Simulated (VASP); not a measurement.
# Ge2Sb2Te5 (P-3m1) in VASP: further runs, part 2 of 2

VASP 6.6.1. Earlier steps stand in the parts before.

## (3) Single point, PBE

File INCAR:

```
PREC = Accurate
ENCUT = 520
EDIFF = 1E-6
ISMEAR = 0
SIGMA = 0.012
LREAL = False
LASPH = True
NELM = 60
ALGO = Normal
ISIF = 2
LWAVE = False
LCHARG = False
GGA = PE
NBANDS = 44
```

File KPOINTS:

```
Automatic mesh
0
Gamma
  7 7 2
```

File POSCAR:

```
Ge2Sb2Te5
1.0
    4.2940644248      0.0000000000      0.0000000000
   -2.1470322124      3.7187688774      0.0000000000
    0.0000000000      0.0000000000     17.1013460000
Te Sb Ge
5 2 2
Direct
    0.6666666667      0.3333333333      0.4198920000
    0.3333333333      0.6666666667      0.5801080000
    0.3333333333      0.6666666667      0.2015420000
    0.6666666667      0.3333333333      0.7984580000
    0.0000000000      0.0000000000      0.0000000000
    0.0000000000      0.0000000000      0.3200680000
    0.0000000000      0.0000000000      0.6799320000
    0.6666666667      0.3333333333      0.1028950000
    0.3333333333      0.6666666667      0.8971050000
```

Potentials or basis: VASP PAW PBE potentials, release 64 (Te, Sb, Ge_d).

Command:

```
$ cat potpaw_PBE.64/Te/POTCAR potpaw_PBE.64/Sb/POTCAR potpaw_PBE.64/Ge_d/POTCAR > POTCAR
$ mpirun -np 1 vasp_std > vasp.out
```

OUTCAR:

```text
PREC = Accurate
   ENCUT = 520
   EDIFF = 1E-6
   ISMEAR = 0
   LREAL = False
   LASPH = True
   NELM = 60
   ISIF = 2
   GGA = PE

 ion  position               nearest neighbor table
   1  0.667  0.333  0.420-   6 3.01   6 3.01   6 3.01
   2  0.333  0.667  0.580-   7 3.01   7 3.01   7 3.01
   3  0.333  0.667  0.202-   8 3.00   8 3.00   8 3.00   6 3.20   6 3.20   6 3.20
   4  0.667  0.333  0.798-   9 3.00   9 3.00   9 3.00   7 3.20   7 3.20   7 3.20
   5  0.000  0.000  0.000-   8 3.04   9 3.04   8 3.04   9 3.04   8 3.04   9 3.04
   6  0.000  0.000  0.320-   1 3.01   1 3.01   1 3.01   3 3.20   3 3.20   3 3.20
   7  0.000  0.000  0.680-   2 3.01   2 3.01   2 3.01   4 3.20   4 3.20   4 3.20
   8  0.667  0.333  0.103-   3 3.00   3 3.00   3 3.00   5 3.04   5 3.04   5 3.04
   9  0.333  0.667  0.897-   4 3.00   4 3.00   4 3.00   5 3.04   5 3.04   5 3.04

  LATTYP: Found a hexagonal cell.
 ALAT       =     4.2940644248
 C/A-ratio  =     3.9825545936

  Lattice vectors:

 A1 = (   4.2940644248,   0.0000000000,   0.0000000000)
[... 188 lines left out ...]
 Fermi energy:         6.2846989115

 k-point     1 :       0.0000    0.0000    0.0000
  band No.  band energies     occupation
      1     -18.7401      2.00000
      2     -18.7401      2.00000
      3     -18.7395      2.00000
      4     -18.7395      2.00000
      5     -18.7356      2.00000
      6     -18.7354      2.00000
[... 741 lines left out ...]
     43       9.8801      0.00000
     44      10.7047      0.00000

------------------------ aborting loop because EDIFF is reached ----------------------------------------

  FORCE on cell =-STRESS in cart. coord.  units (eV):
  Direction    XX          YY          ZZ          XY          YZ          ZX
  --------------------------------------------------------------------------------------
  -------------------------------------------------------------------------------------
  Total        0.5752178      0.5752178      0.6446496      0.0000000      0.0000000      0.0000000
  in kB        3.3747752      3.3747752      3.7821286      0.0000000      0.0000000      0.0000000
  external PRESSURE =       3.5105596 kB  Pullay stress =       0.0000000 kB

 VOLUME and BASIS-vectors are now :
 -----------------------------------------------------------------------------
  energy-cutoff  :      520.00
  volume of cell :      273.09
      direct lattice vectors                 reciprocal lattice vectors
     4.294064425  0.000000000  0.000000000     0.232879599  0.134453099  0.000000000
    -2.147032212  3.718768877  0.000000000     0.000000000  0.268906198  0.000000000
     0.000000000  0.000000000 17.101346000     0.000000000  0.000000000  0.058474929

 POSITION                                       TOTAL-FORCE (eV/Angst)
 -----------------------------------------------------------------------------------
      2.14703      1.23959      7.18072         0.000000      0.000000     -0.035978
     -0.00000      2.47918      9.92063         0.000000     -0.000000      0.035978
     -0.00000      2.47918      3.44664         0.000000     -0.000000     -0.032282
      2.14703      1.23959     13.65471         0.000000      0.000000      0.032282
      0.00000      0.00000      0.00000         0.000000      0.000000      0.000000
      0.00000      0.00000      5.47359         0.000000      0.000000     -0.087465
      0.00000      0.00000     11.62775         0.000000     -0.000000      0.087465
      2.14703      1.23959      1.75964        -0.000000      0.000000     -0.090792
     -0.00000      2.47918     15.34170        -0.000000      0.000000      0.090792
 -----------------------------------------------------------------------------------
    total drift:                               -0.000000      0.000000     -0.000000

  FREE ENERGIE OF THE ION-ELECTRON SYSTEM (eV)
  ---------------------------------------------------
  free  energy   TOTEN  =       -33.9671679367 eV

  energy  without entropy=      -33.9671679367  energy(sigma->0) =      -33.96716794
```

OSZICAR:

```text
N       E                     dE             d eps       ncg     rms          rms(c)
DAV:   1     0.600085203196E+03    0.60009E+03   -0.27418E+04  1760   0.207E+03
DAV:   2     0.655524468765E+02   -0.53453E+03   -0.51147E+03  1484   0.588E+02
[... 14 lines left out ...]
DAV:  17    -0.339672340969E+02    0.11239E-04   -0.45538E-05  1456   0.225E-02    0.232E-01
DAV:  18    -0.339672358307E+02   -0.17338E-05   -0.41029E-06  1496   0.766E-03    0.226E-01
DAV:  19    -0.339672418427E+02   -0.60120E-05   -0.44068E-07   832   0.348E-03    0.230E-01
DAV:  20    -0.339671749554E+02    0.66887E-04   -0.17387E-04  1772   0.549E-02    0.118E-01
DAV:  21    -0.339671676963E+02    0.72591E-05   -0.45766E-05  1432   0.215E-02    0.455E-02
DAV:  22    -0.339671679367E+02   -0.24045E-06   -0.87521E-06  1648   0.966E-03
   1 F= -.33967168E+02 E0= -.33967168E+02  d E =-.993373E-13
```

stdout:

```text
POSCAR found type information on POSCAR TeSbGe
 POSCAR found :  3 types and       9 ions
 scaLAPACK will be used
 LDA part: xc-table for (Slater+PW92), standard interpolation
 POSCAR, INCAR and KPOINTS ok, starting setup
 FFT: planning ... GRIDC
 FFT: planning ... GRID_SOFT
 FFT: planning ... GRID
 WAVECAR not read
 entering main loop
```

Run time: 4.7 min. Hardware: 1 thread of Intel Xeon 8481C, shared host; peak memory 0.45 GiB.

Results:

* Free energy: -33.9672 eV
* Pressure: 0.4 GPa
* Largest force: 0.091 eV/Å
* Band gap on the k mesh: 0.27 eV

Forces in eV/Å, atoms in the order of the input:
```
Te   0.000  0.000 -0.036
Te   0.000  0.000  0.036
Te   0.000  0.000 -0.032
Te   0.000  0.000  0.032
Te   0.000  0.000  0.000
Sb   0.000  0.000 -0.087
Sb   0.000  0.000  0.087
Ge   0.000  0.000 -0.091
Ge   0.000  0.000  0.091
```

Levels at points of the mesh, in eV from the valence-band top:
```tsv
k point	band 32	band 33	band 34	band 35	band 36	band 37
(0.00, 0.00, 0.00)	-1.16	-0.83	0.00	0.27	0.27	0.32
(0.00, 0.00, 0.50)	-1.35	-0.71	-0.13	0.49	0.49	0.56
```

Caveat: spin-orbit coupling is left out, which moves the levels of the heavy elements. A k mesh can miss the band edges.

## (4) Single point, BLYP

This run uses another cell than the first one.

File INCAR:

```
PREC = Accurate ; ENCUT = 520
EDIFF = 1E-6 ; ISMEAR = -1
SIGMA = 0.05 ; LREAL = F
LASPH = T ; NELM = 60
ALGO = Normal ; ISIF = 2
LWAVE = F ; LCHARG = F
GGA = B5 ; ALDAX = 1.0
AGGAX = 1.0 ; AGGAC = 1.0
ALDAC = 0.0 ; NBANDS = 44
```

KPOINTS is that of step 3.

File POSCAR:

```
Ge2Sb2Te5
1.0
    4.4235589490      0.0000000000      0.0000000000
   -2.2117794745      3.8309144249      0.0000000000
    0.0000000000      0.0000000000     22.6500837884
Te Sb Ge
5 2 2
Direct
    0.6666666667      0.3333333333      0.3238055294
    0.3333333333      0.6666666667      0.6761944706
    0.3333333333      0.6666666667      0.1562566280
    0.6666666667      0.3333333333      0.8437433720
    0.0000000000      0.0000000000      0.0000000000
    0.0000000000      0.0000000000      0.2491470437
    0.0000000000      0.0000000000      0.7508529563
    0.6666666667      0.3333333333      0.0794460850
    0.3333333333      0.6666666667      0.9205539150
```

Command:

```
$ cat potpaw_PBE.64/Te/POTCAR potpaw_PBE.64/Sb/POTCAR potpaw_PBE.64/Ge_d/POTCAR > POTCAR
$ mpirun -np 1 vasp_std > vasp.out
```

Run time: 7.1 min. Hardware: 1 thread of Intel Xeon 8481C, shared host; peak memory 0.64 GiB.

The run converged. Its results:

```yaml
Free_energy: -28.3072 eV
Pressure: 0.1 GPa
Largest_force: 0.045 eV/Å
Band_gap_on_the_k_mesh: 0.87 eV (least direct gap 1.05 eV)
```

Forces on the atoms (eV/Å):
```
Te   0.000  0.000  0.045
Te   0.000  0.000 -0.045
Te   0.000  0.000  0.002
Te   0.000  0.000 -0.002
Te   0.000  0.000  0.000
Sb   0.000  0.000 -0.032
Sb   0.000  0.000  0.032
Ge   0.000  0.000 -0.001
Ge   0.000  0.000  0.001
```

Levels at points of the mesh, in eV from the valence-band top:
| k point | band 30 | band 31 | band 32 | band 33 | band 34 | band 35 | band 36 | band 37 | band 38 | band 39 |
| --- | --- | --- | --- | --- | --- | --- | --- | --- | --- | --- |
| (0.00, 0.00, 0.00) | -0.63 | -0.58 | -0.58 | -0.50 | -0.21 | 0.87 | 1.02 | 1.02 | 1.23 | 1.30 |
| (0.00, 0.00, 0.50) | -0.64 | -0.58 | -0.58 | -0.49 | -0.21 | 0.87 | 1.02 | 1.02 | 1.22 | 1.30 |

Caveat: the PAW data sets were made with another functional, which shifts forces and pressure a little; spin-orbit coupling is left out, which moves the levels of the heavy elements. A k mesh can miss the band edges.

## (5) Overview

```tsv
task	level	cell	cutoff (eV)	smearing	gap on the mesh (eV)	pressure (GPa)	largest force (eV/Å)
relaxation of cell and atoms	PBEsol+D4	relaxed from a = 4.294, b = 4.294, c = 17.101 Å, angles 90.0, 90.0, 120.0°, 9 atoms, atomic positions A	600	fermi-dirac 0.05 eV	none	0.0	-
single point	PBE	a = 4.294, b = 4.294, c = 17.101 Å, angles 90.0, 90.0, 120.0°, 9 atoms, atomic positions A	520	gaussian 0.012 eV	0.27	0.4	0.09
single point	BLYP	a = 4.424, b = 4.424, c = 22.650 Å, angles 90.0, 90.0, 120.0°, 9 atoms, atomic positions B	520	fermi-dirac 0.05 eV	0.87	0.1	0.04
```

Alike in all rows: potentials or basis VASP PAW PBE potentials, release 64 (Te, Sb, Ge_d); no spin polarisation; k mesh 7 × 7 × 2.

Caveats: spin-orbit coupling is left out, which moves the levels of the heavy elements; the PAW data sets were made with another functional, which shifts forces and pressure a little (at least some runs).

Total energies depend on the potentials used, so only differences within one code and one set of settings carry meaning.
